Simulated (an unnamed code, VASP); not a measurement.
**Li2O: VASP beside the unnamed code**

```xyz
3
Lattice="1.6632 0.9603 5.4320 -1.6632 0.9603 5.4320 0.0000 -1.9205 5.4320" Properties=species:S:1:pos:R:3 pbc="T T T"
Li    0.0000    0.0000    0.0000
Li    0.0000    0.0000    8.1480
O     0.0000    0.0000    6.1110
```

Change from the starting cell: ordered vacancies on the anion sites of zinc blende (R3m, No. 160).

Alike in both runs: task single point; functional PBE; k mesh 6 × 6 × 6; occupations gaussian, width 0.1 eV; no spin polarisation.

|  | VASP | unnamed code |
| --- | --- | --- |
| version | VASP 6.6.1 | unnamed code |
| potentials or method | VASP PAW PBE potentials, release 64 (Li_sv, O), cutoff 520 eV | scalar-relativistic, plane waves, PAW |
| valence electrons in the cell | 12 | 12 |

|  | VASP | unnamed code | unnamed code less VASP |
| --- | --- | --- | --- |
| gap on the k mesh at the Fermi level (eV) | none | none | - |
| rms of the force components (eV/Å) | 0.781 | 0.782 | +0.0011 |

Atom by atom the forces differ by 0.004 eV/Å (rms over components). A gap of «none» marks a metal or a gap that the smearing closes.

The k mesh is coarse, so the values compare programs but aren't converged. Noted on VASP's run: the cutoff is short for stress, so the pressure is rough.

How long it took:

|  | VASP | unnamed code |
| --- | --- | --- |
| wall time | not given | 1.2 s |
| run on | 1 core | 1 thread |
| processor | Intel Xeon 6975P-C (Granite Rapids) | Arm Neoverse V2 |
| launch command | `mpirun -np 1 vasp_std > vasp.out` | `dft run input.yaml --threads 1 --pin off --max-ram 2048MiB --backend cpu --events-out ev --progress --plain --runs-dir out` |

Each time is that of a single run on a shared host, so it is rough. A run may also have computed things that aren't shown. The unnamed code was a development build.
